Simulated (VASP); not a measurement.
# B16P15 (a cell with a defect) in VASP: notebook, part 2 of 2

VASP 6.6.1. The steps go on from the part before.

## 4. Single point, PBE

The input, INCAR:

```
SYSTEM = B16P15
PREC = Accurate
ENCUT = 420
EDIFF = 1E-6
ISMEAR = -1
SIGMA = 0.01
LREAL = Auto
LASPH = .TRUE.
NELM = 120
ALGO = Normal
ISIF = 2
LWAVE = .FALSE.
LCHARG = .FALSE.
GGA = PE
NBANDS = 82
NELECT = 120.0
GGA_COMPAT = .FALSE.
```

The input, KPOINTS:

```
Automatic mesh
0
Gamma
  1 1 1
  0.25 0.25 0.25
```

The input, POSCAR:

```
B16P15
1.0
   -4.5480984000      4.5480984000     -4.5480984000
    4.5480984000      4.5480984000      4.5480984000
    4.5480984000     -4.5480984000     -4.5480984000
B P
16 15
Direct
    0.0014079762     -0.0019365369      0.0024644578
    0.0014657940      0.2499561263      0.8052148482
    0.0014765558      0.5553535368      0.4998919233
    0.0013756786      0.7525650984      0.2479382684
    0.2533945688      0.0045759943      0.7517514461
    0.3068662256      0.2499139315      0.4998125909
    0.2533791621      0.5018802065      0.2544637612
    0.2467981678      0.7473191359     -0.0027752731
    0.5041960430     -0.0019496954      0.4999031838
    0.5041239850      0.2499893953      0.2479286313
    0.4987419109      0.4952891111     -0.0028678953
    0.4986658633      0.7472564996      0.7451559733
    0.6959539846     -0.0555543876      0.1943469293
    0.7495523439      0.2499757489      0.0025444590
    0.7561415167      0.5019441701      0.7518235561
    0.7495270906      0.7526239459      0.4999038140
    0.0014665716     -0.0041357433      0.7492590788
    0.5050069885      0.5040915089      0.7539491944
    0.0014536469      0.4993723348      0.2457845570
    0.0014347232      0.7500467371     -0.0000583229
    0.2508590007     -0.0042377378      0.4998056510
    0.2508434612      0.2499540368      0.2456834184
    0.2555287977      0.5040534411      0.0033615898
    0.2555125271      0.7535125081      0.7539806498
    0.4979098437      0.0005479073      0.2504304787
    0.5014345013      0.2498996954     -0.0002347498
    0.5014492665      0.7499336938      0.4998423854
    0.7519206231      0.0004855575     -0.0037977941
    0.7474251887      0.2500432670      0.7492962219
    0.7473889632      0.4994005970      0.4998968527
    0.7519188750      0.7462975399      0.2503931196
```

Started as:

```
$ cat potpaw_PBE.64/B/POTCAR potpaw_PBE.64/P/POTCAR > POTCAR
$ mpirun -np 1 vasp_std > vasp.out
```

It used 73 s of CPU time on 1 thread of Intel Xeon 8481C (shared host).

It converged, with:

```yaml
Free_energy: -214.8753 eV
Largest_force: 0.015 eV/Å
```

Forces in eV/Å, atoms in the order of the input:
```
B   -0.004 -0.003 -0.002
B    0.004 -0.002 -0.002
B    0.002  0.001  0.004
B   -0.004  0.004  0.000
B   -0.002 -0.006 -0.004
B   -0.001  0.002 -0.002
B   -0.001  0.007  0.004
B    0.001  0.003 -0.002
B    0.000 -0.005  0.006
B   -0.004  0.001  0.005
B    0.002  0.002 -0.001
B    0.002  0.003 -0.008
B   -0.001  0.000  0.001
B   -0.002  0.001  0.008
B    0.010 -0.003  0.005
B   -0.004 -0.003  0.002
P    0.006  0.001  0.001
P   -0.012 -0.005  0.002
P    0.003 -0.001 -0.001
P   -0.008  0.001  0.000
P    0.006  0.014  0.003
P    0.003 -0.004 -0.013
P    0.001 -0.005  0.000
P   -0.002 -0.001  0.004
P   -0.007  0.000 -0.004
P    0.009  0.000 -0.006
P    0.001  0.002  0.002
P    0.002 -0.008 -0.008
P   -0.003 -0.009 -0.008
P   -0.002  0.005  0.004
P    0.004  0.008  0.008
```

Levels at points of the mesh, in eV from the Fermi level:
| k point | band 58 | band 59 | band 60 | band 61 | band 62 | band 63 |
| --- | --- | --- | --- | --- | --- | --- |
| (0.25, 0.25, 0.25) | -0.25 | -0.25 | -0.25 | 0.51 | 2.14 | 2.14 |

Caveat: the k points lie up to 0.98 Å⁻¹ apart, too coarse for converged energies, forces and pressures; the cell carries a net charge on a neutralising background, which shifts energy and pressure; the cell is charged against a uniform background, so pressure and absolute levels hang on convention.

## 5. Single point, PBE

The input, INCAR:

```
SYSTEM = B16P15
PREC = Accurate ; ENCUT = 420
EDIFF = 1E-6 ; ISMEAR = -1
SIGMA = 0.01 ; LREAL = Auto
LASPH = .True. ; NELM = 120
ALGO = Normal ; ISIF = 2
LWAVE = .False. ; LCHARG = .False.
GGA = PE ; NELECT = 122.0
NBANDS = 82 ; GGA_COMPAT = .False.
```

KPOINTS is that of step 4.

The input, POSCAR:

```
B16P15
1.0
   -4.5480984000      4.5480984000     -4.5480984000
    4.5480984000      4.5480984000      4.5480984000
    4.5480984000     -4.5480984000     -4.5480984000
B P
16 15
Direct
    0.0008237653     -0.0005902187      0.0005160852
    0.0008276704      0.2500576529      0.7749081830
    0.0008325932      0.5249070455      0.5000266677
    0.0008220015      0.7505144197      0.2493998262
    0.2514629181      0.0011524908      0.7506913891
    0.2757773149      0.2500284506      0.5000249388
    0.2514706729      0.5006994207      0.2511527913
    0.2497023702      0.7495628080     -0.0004361164
    0.5013051862     -0.0005951670      0.5000581906
    0.5013032258      0.2500557614      0.2494149053
    0.5003592357      0.4989345356     -0.0004150018
    0.5003609243      0.7495834045      0.7489502551
    0.7258842245     -0.0248915969      0.2251280661
    0.7501970492      0.2500586303      0.0005254802
    0.7519321360      0.5006797714      0.7506750295
    0.7501980959      0.7505322212      0.5000591483
    0.0008239024     -0.0013765539      0.7476456307
    0.4998855579      0.5015099431      0.7515113972
    0.0008259993      0.4976531508      0.2486125091
    0.0008229184      0.7500387757      0.0000350198
    0.2484345577     -0.0014108955      0.5000487333
    0.2484312538      0.2500535904      0.2485931873
    0.2522506226      0.5014813256     -0.0009224263
    0.2522499620      0.7490713719      0.7514780225
    0.5017657917      0.0024393356      0.2524423446
    0.5008235191      0.2500385390      0.0000424615
    0.5008331333      0.7500442947      0.5000477558
    0.7532273140      0.0024582806      0.0010121693
    0.7493937277      0.2500527901      0.7476491924
    0.7493983762      0.4976518739      0.5000486650
    0.7532174220      0.7510019867      0.2524486680
```

Started as:

```
$ cat potpaw_PBE.64/B/POTCAR potpaw_PBE.64/P/POTCAR > POTCAR
$ mpirun -np 1 vasp_std > vasp.out
```

Wall time 63 s (1 thread of Intel Xeon (Emerald Rapids), shared host); peak memory 0.36 GiB.

It converged, with:

- Free energy: -202.4219 eV
- Largest force: 0.014 eV/Å

Forces on the atoms (eV/Å):
```
B   -0.001  0.006  0.006
B    0.007 -0.008 -0.007
B    0.010  0.005  0.007
B    0.001 -0.006 -0.006
B   -0.006 -0.006  0.001
B   -0.002  0.007 -0.008
B   -0.006 -0.001  0.007
B    0.001  0.007 -0.006
B    0.005  0.000  0.006
B    0.006 -0.006  0.001
B    0.006  0.005  0.001
B    0.007  0.000 -0.005
B   -0.006 -0.004  0.008
B   -0.007  0.006  0.001
B    0.001 -0.006  0.006
B   -0.007 -0.001 -0.006
P    0.010 -0.001 -0.003
P   -0.014 -0.001 -0.001
P    0.008  0.003  0.002
P    0.002  0.000  0.001
P   -0.001  0.011  0.000
P   -0.002  0.000 -0.010
P    0.000 -0.009 -0.003
P    0.001  0.003  0.010
P   -0.010 -0.001  0.000
P    0.001  0.001  0.000
P    0.001  0.000  0.000
P   -0.001 -0.012  0.000
P    0.000 -0.002 -0.010
P    0.000  0.011  0.000
P   -0.002 -0.001  0.009
```

Levels at points of the mesh, in eV from the Fermi level:
```
           k point  band 59  band 60  band 61  band 62  band 63  band 64
(0.25, 0.25, 0.25)    -0.56    -0.56    -0.30     1.90     1.90     1.90
```

Caveat: the k points lie up to 0.98 Å⁻¹ apart, too coarse for converged energies, forces and pressures; the cell carries a net charge on a neutralising background, which shifts energy and pressure; the cell is charged against a uniform background, so pressure and absolute levels hang on convention.

## 6. Single point, PBE

The input, INCAR:

```
SYSTEM = B16P15
ALGO     = Normal         ! electronic algorithm
EDIFF    = 1E-6           ! SCF threshold, eV
ENCUT    = 420            ! plane-wave cutoff, eV
GGA      = PE             ! functional
GGA_COMPAT= .FALSE.      
ISIF     = 2              ! what is computed and relaxed
ISMEAR   = -1             ! smearing method
LASPH    = .TRUE.         ! aspherical terms in the spheres
LCHARG   = .FALSE.        ! write CHGCAR
LREAL    = Auto         
LWAVE    = .FALSE.        ! write WAVECAR
NBANDS   = 82             ! bands
NELECT   = 120.0        
NELM     = 120            ! most SCF steps
PREC     = Accurate       ! precision mode
SIGMA    = 0.01           ! smearing width, eV
```

KPOINTS is that of step 5.

The input, POSCAR:

```
B16P15
1.0
   -4.5480984000      4.5480984000     -4.5480984000
    4.5480984000      4.5480984000      4.5480984000
    4.5480984000     -4.5480984000     -4.5480984000
B P
16 15
Direct
   -0.0029626668     -0.0027911665     -0.0045720207
    0.0023606569      0.2479195481      0.7500218113
    0.0023247078      0.4998393394      0.4980775042
   -0.0029511235      0.7452809288      0.2473860284
    0.2477835572      0.0025423812      0.7500459972
    0.1943488074      0.1944888659      0.4446275833
    0.2477418914      0.4998464853      0.2526599908
    0.2543070528      0.7517991475      0.0019612592
    0.4997067566      0.0025203940      0.4980836606
    0.4997019194      0.2479070154      0.2527130899
    0.4996947735      0.4998509927      0.0554756027
    0.4996597039      0.8051856354      0.7499637651
    0.7450878811     -0.0027960037      0.2473529377
    0.7516512835      0.2544559062      0.0019855551
    0.8050430483      0.4998693520      0.7500020228
    0.7516498544      0.7518120100      0.5046235367
   -0.0003132078     -0.0001436864      0.7500415998
   -0.0038502905      0.2504078408      0.5005817376
   -0.0002973770      0.4998571491      0.2500335085
    0.0032342088      0.7539807186      0.0041182047
    0.2503168137     -0.0036352556      0.5006140588
    0.2502688816      0.2504237815      0.2464613562
    0.2455679059      0.4998347221     -0.0005708979
    0.2455715338      0.7492698487      0.7499920186
    0.4997294034     -0.0001218091      0.2500415338
    0.4997163210      0.2457458924     -0.0005069152
    0.4996713572      0.7492675400      0.4958661405
    0.7537733792      0.0033631638      0.0041222723
    0.7491491389      0.2457612834      0.7500472065
    0.7491087924      0.4998885908      0.4959048379
    0.7538152649      0.7539734628      0.2535685024
```

Potentials or basis: VASP PAW PBE potentials, release 64 (B, P).

Started as:

```
$ cat potpaw_PBE.64/B/POTCAR potpaw_PBE.64/P/POTCAR > POTCAR
$ mpirun -np 1 vasp_std > vasp.out
```

It took 2.3 min on 1 thread of Intel Xeon 8481C, shared host; peak memory 0.36 GiB.

The run converged. Its results:

```yaml
Free_energy: -214.8753 eV
Largest_force: 0.011 eV/Å
```

Forces in eV/Å, atoms in the order of the input:
```
B    0.001  0.000  0.000
B   -0.001 -0.004  0.000
B    0.000  0.001  0.002
B   -0.002  0.002 -0.002
B   -0.001 -0.003  0.001
B    0.001 -0.006  0.004
B   -0.001  0.001  0.002
B    0.002  0.000  0.001
B   -0.002  0.001 -0.002
B   -0.002  0.004  0.003
B    0.000  0.000 -0.001
B    0.005  0.004  0.001
B    0.001 -0.001 -0.004
B   -0.001 -0.001 -0.001
B   -0.003  0.002 -0.006
B    0.001  0.002  0.003
P   -0.002  0.004  0.000
P   -0.006  0.003 -0.001
P    0.002  0.000  0.001
P   -0.006 -0.003 -0.001
P    0.002 -0.002  0.006
P    0.002 -0.006 -0.001
P    0.001  0.003 -0.006
P    0.001  0.005 -0.003
P    0.000 -0.005  0.002
P    0.005  0.001  0.002
P    0.007  0.000 -0.004
P   -0.003  0.002  0.008
P    0.001  0.007  0.004
P   -0.002 -0.004 -0.010
P    0.000 -0.005  0.002
```

Levels at points of the mesh, in eV from the Fermi level:
```csv
k point,band 57,band 58,band 59,band 60,band 61,band 62,band 63,band 64
"(0.25, 0.25, 0.25)",-0.41,-0.25,-0.25,-0.25,0.51,2.14,2.14,2.14
```

Caveat: the k points lie up to 0.98 Å⁻¹ apart, too coarse for converged energies, forces and pressures; the cell carries a net charge on a neutralising background, which shifts energy and pressure; the cell is charged against a uniform background, so pressure and absolute levels hang on convention.
